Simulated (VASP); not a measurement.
# TaIn4 (F-43m) in VASP: single point with PBE

Aim: the single point of TaIn4 with PBE.

Everything below comes from runs of VASP 6.6.1. Logs are shortened: lines on timing, memory, paths and dates and some standing lists are left out, and cuts for length are marked.

## Step 1: The cell of the first run

It takes space group F-43m (No. 216, cubic). Conventional cell: a = 8.155 Å, b = 8.155 Å, c = 8.155 Å, α = 90.00°, β = 90.00°, γ = 90.00°. Ta (site symmetry -43m) has 12 In at 3.38 Å within 4.4 Å. Within 3.8 Å of In (site symmetry 3m) lie 6 In at 2.88 to 2.89 Å and 3 Ta at 3.38 Å.

The cell was generated, and may not be a known phase.

## Step 2: Single point, PBE

INCAR

```
ALGO = Normal ; EDIFF = 1E-6
ENCUT = 500 ; GGA = PE
GGA_COMPAT = False ; ISIF = 2
ISMEAR = 0 ; LASPH = True
LCHARG = False ; LREAL = False
LWAVE = False ; NBANDS = 40
NELM = 120 ; PREC = Accurate
SIGMA = 0.2
```

KPOINTS

```
k-points
0
Gamma
  4 4 4
```

POSCAR

```
TaIn4
1.0
    0.0000000000      4.0775473736      4.0775473736
    4.0775473736      0.0000000000      4.0775473736
    4.0775473736      4.0775473736      0.0000000000
Ta In
1 4
Direct
    0.7500000000      0.7500000000      0.7500000000
    0.1252286380      0.1252286380      0.1252286380
    0.1252286380      0.1252286380      0.6243140861
    0.1252286380      0.6243140861      0.1252286380
    0.6243140861      0.1252286380      0.1252286380
```

Potentials or basis: VASP PAW PBE potentials, release 64 (Ta_pv, In_d).

Run with:

```bash
$ cat potpaw_PBE.64/Ta_pv/POTCAR potpaw_PBE.64/In_d/POTCAR > POTCAR
$ mpirun -np 1 vasp_std > vasp.out
```

OUTCAR:

```text
EDIFF = 1E-6
   ENCUT = 500
   GGA = PE
   ISIF = 2
   ISMEAR = 0
   LASPH = True
   LREAL = False
   NELM = 120
   PREC = Accurate

 ion  position               nearest neighbor table
   1  0.750  0.750  0.750-   4 3.38   5 3.38   3 3.38   5 3.38   3 3.38   4 3.38   2 3.38   2 3.38
                             2 3.38   3 3.38   4 3.38   5 3.38
   2  0.125  0.125  0.125-   3 2.88   4 2.88   5 2.88   3 2.89   4 2.89   5 2.89   1 3.38   1 3.38
                             1 3.38
   3  0.125  0.125  0.624-   2 2.88   4 2.88   5 2.88   2 2.89   4 2.89   5 2.89   1 3.38   1 3.38
                             1 3.38
   4  0.125  0.624  0.125-   2 2.88   3 2.88   5 2.88   3 2.89   2 2.89   5 2.89   1 3.38   1 3.38
                             1 3.38
   5  0.624  0.125  0.125-   2 2.88   3 2.88   4 2.88   2 2.89   3 2.89   4 2.89   1 3.38   1 3.38
                             1 3.38

  LATTYP: Found a face centered cubic cell.
 ALAT       =     8.1550947472

  Lattice vectors:

 A1 = (   0.0000000000,   4.0775473736,   4.0775473736)
 A2 = (   4.0775473736,   0.0000000000,   4.0775473736)
 A3 = (   4.0775473736,   4.0775473736,   0.0000000000)

Analysis of symmetry for initial positions (statically):
=====================================================================
 Subroutine PRICEL returns:
 Original cell was already a primitive cell.

 Routine SETGRP: Setting up the symmetry group for a
 face centered cubic supercell.

 Subroutine GETGRP returns: Found 24 space group operations
 (whereof 24 operations were pure point group operations)
 out of a pool of 48 trial point group operations.

The static configuration has the point symmetry T_d .

Analysis of symmetry for dynamics (positions and initial velocities):
=====================================================================
 Subroutine PRICEL returns:
 Original cell was already a primitive cell.

 Routine SETGRP: Setting up the symmetry group for a
 face centered cubic supercell.

 Subroutine GETGRP returns: Found 24 space group operations
 (whereof 24 operations were pure point group operations)
 out of a pool of 48 trial point group operations.

The dynamic configuration has the point symmetry T_d .

 Subroutine INISYM returns: Found 24 space group operations
 (whereof 24 operations are pure point group operations),
 and found     1 'primitive' translations

----------------------------------------------------------------------------------------

                                     Primitive cell

  volume of cell :     135.5898

  direct lattice vectors                    reciprocal lattice vectors
     0.000000000  4.077547374  4.077547374    -0.122622732  0.122622732  0.122622732
     4.077547374  0.000000000  4.077547374     0.122622732 -0.122622732  0.122622732
     4.077547374  4.077547374  0.000000000     0.122622732  0.122622732 -0.122622732

  length of vectors
     5.766522797  5.766522797  5.766522797     0.212388802  0.212388802  0.212388802

  position of ions in fractional coordinates (direct lattice)
     0.750000000  0.750000000  0.750000000
     0.125228638  0.125228638  0.125228638
     0.125228638  0.125228638  0.624314086
     0.125228638  0.624314086  0.125228638
     0.624314086  0.125228638  0.125228638

  ion indices of the primitive-cell ions
   primitive index   ion index
                 1           1
                 2           2
                 3           3
                 4           4
                 5           5

----------------------------------------------------------------------------------------

 KPOINTS: k-points

Automatic generation of k-mesh.
 Grid dimensions read from file:
 generate k-points for:    4    4    4

 Generating k-lattice:

  Cartesian coordinates                     Fractional coordinates (reciprocal lattice)
    -0.030655683  0.030655683  0.030655683     0.250000000  0.000000000  0.000000000
     0.030655683 -0.030655683  0.030655683     0.000000000  0.250000000  0.000000000
     0.030655683  0.030655683 -0.030655683     0.000000000  0.000000000  0.250000000

  Length of vectors
     0.053097201  0.053097201  0.053097201

  Shift w.r.t. Gamma in fractional coordinates (k-lattice)
     0.000000000  0.000000000  0.000000000

 Subroutine IBZKPT returns following result:
 ===========================================

 Found      8 irreducible k-points:

 Following reciprocal coordinates:
            Coordinates               Weight
  0.000000  0.000000  0.000000      1.000000
  0.250000  0.000000  0.000000      8.000000
  0.500000  0.000000  0.000000      4.000000
  0.250000  0.250000  0.000000      6.000000
  0.500000  0.250000  0.000000     24.000000
 -0.250000  0.250000  0.000000     12.000000
  0.500000  0.500000  0.000000      3.000000
 -0.250000  0.500000  0.250000      6.000000
   k-points           NKPTS =      8   k-points in BZ     NKDIM =      8   number of bands    NBANDS=     40
   number of dos      NEDOS =    301   number of ions     NIONS =      5
   total plane-waves  NPLWV =  74088
   dimension x,y,z NGX =    42 NGY =   42 NGZ =   42
   dimension x,y,z NGXF=    84 NGYF=   84 NGZF=   84
   ions per type =               1   4
   NGX,Y,Z   is equivalent  to a cutoff of  12.11, 12.11, 12.11 a.u.
   NGXF,Y,Z  is equivalent  to a cutoff of  24.22, 24.22, 24.22 a.u.
 SYSTEM =  unknown system
   PREC   = accura    normal or accurate (medium, high low for compatibility)
   ISTART =      0    job   : 0-new  1-cont  2-samecut
   ICHARG =      2    charge: 1-file 2-atom 10-const
   ISPIN  =      1    spin polarized calculation?
   LNONCOLLINEAR =      F non collinear calculations
   LSORBIT =      F    spin-orbit coupling
   LASPH  =      T    aspherical Exc in radial PAW
   ENCUT  =  500.0 eV  36.75 Ry    6.06 a.u.  10.51 10.51 10.51*2*pi/ulx,y,z
   NELM   =    120;   NELMIN=  2; NELMDL= -5     # of ELM steps
   EDIFF  = 0.1E-05   stopping-criterion for ELM
   LREAL  =      F    real-space projection
[... 7 lines left out ...]
   TEBEG  =    0.0;   TEEND  =   0.0 temperature during run
   PSTRESS=    0.0 pullay stress
   NELECT =      63.0000    total number of electrons
   NUPDOWN=      -1.0000    fix difference up-down
   EMIN   =  10.00;   EMAX   =-10.00  energy-range for DOS
   EFERMI =   0.00;   METHOD = LEGACY
   ISMEAR =     0;   SIGMA  =   0.20  broadening in eV -4-tet -1-fermi 0-gaus
   EFERMI_NEDOS =   21; number of points for ismear=-14 and -15
   IALGO  =     38    algorithm
   IMIX   =      4    mixing-type and parameters
     AMIX     =   0.40;   BMIX     =  1.00
     AMIX_MAG =   1.60;   BMIX_MAG =  1.00
  volume/ion in A,a.u.               =      27.12       183.00
  Fermi-wavevector in a.u.,A,eV,Ry     =   1.267981  2.396136 21.875110  1.607775
  Thomas-Fermi vector in A             =   2.401100
   LORBIT       =      0    0 simple, 1 ext, 2 COOP (PROOUT), +10 PAW based schemes
   GGA     = PE    functional components
   LHFCALC =     F    Hartree Fock is set to
   AEXX    =    0.0000 exact exchange contribution
   IVDW    =     0    specifies the selected vdW correction
   LEPSILON=     F    determine dielectric tensor
   LRPA    =     F    only Hartree local field effects (RPA)
 non-spin polarized calculation
 Gauss-broadening in eV      SIGMA  =   0.20
  energy-cutoff  :      500.00
  volume of cell :      135.59
 maximum number of plane-waves:      3479
   NGX = 21   NGY = 21   NGZ = 21

 number of electron      62.9999988 magnetization

 Free energy of the ion-electron system (eV)
  ---------------------------------------------------
  ext. energy  EPLUGINS =         0.00000000
  ---------------------------------------------------
  free energy    TOTEN  =       -17.99355571 eV

  energy without entropy =      -17.90264930  energy(sigma->0) =      -17.94810250

 E-fermi :   6.1146     XC(G=0):  -9.9414

 val. band max:        5.9840147957   @ k =   0.2500   0.2500   0.0000
 cond. band min:       6.1984607400   @ k =   0.5000   0.2500   0.0000
 fundamental gap:      0.2144459442
 Fermi energy:         6.1146100530

 k-point     1 :       0.0000    0.0000    0.0000
  band No.  band energies     occupation
      1     -29.2359      2.00000
      2     -29.2359      2.00000
      3     -29.2359      2.00000
      4      -9.4120      2.00000
      5      -9.0025      2.00000
      6      -9.0025      2.00000
[... 32 lines left out ...]
     39       9.9480      0.00000
     40      10.5622      0.00000

 k-point     2 :       0.2500    0.0000    0.0000
  band No.  band energies     occupation
      1     -29.2360      2.00000
      2     -29.2359      2.00000
      3     -29.2359      2.00000
      4      -9.3036      2.00000
      5      -8.9627      2.00000
      6      -8.9500      2.00000
[... 32 lines left out ...]
     39       9.3000      0.00000
     40      10.5953      0.00000

 k-point     3 :       0.5000    0.0000    0.0000
  band No.  band energies     occupation
      1     -29.2361      2.00000
      2     -29.2359      2.00000
      3     -29.2359      2.00000
      4      -9.1941      2.00000
      5      -8.9282      2.00000
      6      -8.9282      2.00000
[... 32 lines left out ...]
     39       9.7513      0.00000
     40      10.4562      0.00000

 k-point     4 :       0.2500    0.2500    0.0000
  band No.  band energies     occupation
      1     -29.2360      2.00000
      2     -29.2359      2.00000
      3     -29.2359      2.00000
      4      -9.2537      2.00000
      5      -8.9774      2.00000
      6      -8.8915      2.00000
[... 32 lines left out ...]
     39       9.8282      0.00000
     40      11.4759      0.00000

 k-point     5 :       0.5000    0.2500    0.0000
  band No.  band energies     occupation
      1     -29.2361      2.00000
      2     -29.2360      2.00000
      3     -29.2360      2.00000
      4      -9.0942      2.00000
      5      -8.9044      2.00000
      6      -8.8799      2.00000
[... 32 lines left out ...]
     39      10.5369      0.00000
     40      10.7511      0.00000

 k-point     6 :      -0.2500    0.2500    0.0000
  band No.  band energies     occupation
      1     -29.2361      2.00000
      2     -29.2360      2.00000
      3     -29.2359      2.00000
      4      -9.1573      2.00000
      5      -8.9242      2.00000
      6      -8.9068      2.00000
[... 32 lines left out ...]
     39      10.1907      0.00000
     40      11.1379      0.00000

 k-point     7 :       0.5000    0.5000    0.0000
  band No.  band energies     occupation
      1     -29.2361      2.00000
      2     -29.2360      2.00000
      3     -29.2360      2.00000
      4      -8.9900      2.00000
      5      -8.9839      2.00000
      6      -8.7376      2.00000
[... 32 lines left out ...]
     39      10.2511      0.00000
     40      10.2511      0.00000

 k-point     8 :      -0.2500    0.5000    0.2500
  band No.  band energies     occupation
      1     -29.2361      2.00000
      2     -29.2360      2.00000
      3     -29.2360      2.00000
      4      -8.9125      2.00000
      5      -8.9003      2.00000
      6      -8.8669      2.00000
[... 32 lines left out ...]
     39      10.2558      0.00000
     40      11.1024      0.00000

------------------------ aborting loop because EDIFF is reached ----------------------------------------

  FORCE on cell =-STRESS in cart. coord.  units (eV):
  Direction    XX          YY          ZZ          XY          YZ          ZX
  --------------------------------------------------------------------------------------
  -------------------------------------------------------------------------------------
  Total        0.4894090      0.4894090      0.4894090      0.0000000     -0.0000000     -0.0000000
  in kB        5.7830304      5.7830304      5.7830304      0.0000000     -0.0000000     -0.0000000
  external PRESSURE =       5.7830304 kB  Pullay stress =       0.0000000 kB

 VOLUME and BASIS-vectors are now :
 -----------------------------------------------------------------------------
  energy-cutoff  :      500.00
  volume of cell :      135.59
      direct lattice vectors                 reciprocal lattice vectors
     0.000000000  4.077547374  4.077547374    -0.122622732  0.122622732  0.122622732
     4.077547374  0.000000000  4.077547374     0.122622732 -0.122622732  0.122622732
     4.077547374  4.077547374  0.000000000     0.122622732  0.122622732 -0.122622732

 POSITION                                       TOTAL-FORCE (eV/Angst)
 -----------------------------------------------------------------------------------
      6.11632      6.11632      6.11632        -0.000000     -0.000000     -0.000000
      1.02125      1.02125      1.02125        -0.053027     -0.053027     -0.053027
      3.05630      3.05630      1.02125         0.053027      0.053027     -0.053027
      3.05630      1.02125      3.05630         0.053027     -0.053027      0.053027
      1.02125      3.05630      3.05630        -0.053027      0.053027      0.053027
 -----------------------------------------------------------------------------------
    total drift:                               -0.000000     -0.000000     -0.000000

  FREE ENERGIE OF THE ION-ELECTRON SYSTEM (eV)
  ---------------------------------------------------
  free  energy   TOTEN  =       -17.9935557116 eV

  energy  without entropy=      -17.9026492979  energy(sigma->0) =      -17.94810250
```

It took 76 s on 1 thread of Intel Xeon (Emerald Rapids), shared host; peak memory 0.26 GiB.

Results:

| Item | Value |
| --- | --- |
| Free energy | -17.9936 eV |
| Pressure | 0.6 GPa |
| Largest force | 0.092 eV/Å |
| Band gap on the k mesh | zero (an odd number of electrons rules out a gap without spin polarisation) |

Forces on the atoms (eV/Å):
```
Ta   0.000  0.000  0.000
In  -0.053 -0.053 -0.053
In   0.053  0.053 -0.053
In   0.053 -0.053  0.053
In  -0.053  0.053  0.053
```

Levels at points of the mesh, in eV from the Fermi level:
```csv
k point,band 27,band 28,band 29,band 30,band 31,band 32,band 33,band 34,band 35,band 36
"(0.00, 0.00, 0.00)",-2.51,-2.51,-1.77,-1.77,-1.77,-1.37,-1.37,0.50,2.02,2.02
"(0.50, 0.00, 0.00)",-3.37,-3.37,-1.41,-1.41,0.09,0.09,0.20,1.67,1.67,1.92
"(0.50, 0.50, 0.00)",-4.03,-3.43,-2.34,-0.45,0.15,0.15,0.44,1.39,3.53,3.59
```

Caveat: spin-orbit coupling is left out, which moves the levels of the heavy elements.

The gap in the log of VASP goes by the Fermi energy; the results here count the filled bands.